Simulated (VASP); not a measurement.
# BAs: single point with r2SCAN

The system is BAs, a slab with vacuum.

```xyz
2
Lattice="3.3620 0.0000 0.0000 -1.6810 2.9116 0.0000 0.0000 0.0000 15.0000" Properties=species:S:1:pos:R:3 pbc="T T T"
B     0.0000    1.9411    7.5000
As    1.6810    0.9705    7.5000
```

* Program: VASP 6.6.1
* Task: single point
* Functional: r2SCAN
* Potentials or basis: VASP PAW PBE potentials, release 64 (B, As)
* Cutoff: 460 eV
* k mesh: 9 × 9 × 1
* Occupations: fermi-dirac, width 0.05 eV
* Spin: no spin polarisation
* Dipole correction: no
* Further INCAR settings: ALGO = Normal; EDIFF = 1e-06; NBANDS = 11

```
Band gap on the k mesh : 0.98 eV
```

Levels at points of the mesh, in eV from the valence-band top:
```csv
k point,band 2,band 3,band 4,band 5,band 6,band 7
"(0.00, 0.00, 0.00)",-4.18,-1.56,-1.56,4.06,4.53,5.19
```

Run time: 90 s on 1 thread of Intel(R) Xeon(R) Processor (Emerald Rapids) (shared host), peak memory 0.26 GiB.

Caveat: there is no dipole correction, which matters where the two faces differ.
